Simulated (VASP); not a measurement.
Runs of VASP 6.6.1 on TaC2. The structure is that of space group Fd-3m (No. 227), or close to it. The cells are those of the table. The cell was generated, and may not be a known phase.

```tsv
task	cell	k mesh	gap on the mesh (eV)	pressure (GPa)
single point	a = 4.381 Å, angles 60.0°, 6 atoms	6 × 6 × 6	none	(a)
single point	a = 4.391 Å, angles 60.0°, 6 atoms	4 × 4 × 4	none	0.1
relaxation of cell and atoms	relaxed from a = 4.391 Å, angles 60.0°, 6 atoms	6 × 6 × 6	none	0.0
single point	a = 5.044 Å, angles 60.0°, 6 atoms	4 × 4 × 4	none	-37.8
```

Alike in all rows: level PBE; potentials or basis VASP PAW PBE potentials, release 64 (Ta_pv, C); no spin polarisation; cutoff (eV) 600; smearing gaussian 0.1 eV.

Q: Estimate the missing entries.

A: (a) 0.4.

Caveats: some runs use coarse meshes; spin-orbit coupling is left out, which moves the levels of the heavy elements.

A k mesh can miss the band edges, and the runs leave out spin-orbit coupling on Ta.

A gap of «none» marks levels without a gap at the run's occupations.

Wall time of the runs with 6 atoms in the input: PBE single point (3 runs), 18 to 38 s each; PBE cell relaxation, 80 s. They ran on one MPI rank of Intel Xeon (Emerald Rapids) or Intel Xeon 8481C. Launch command: `mpirun -np 1 vasp_std > vasp.out`. This isn't a like-for-like benchmark. The hosts were shared with other jobs.
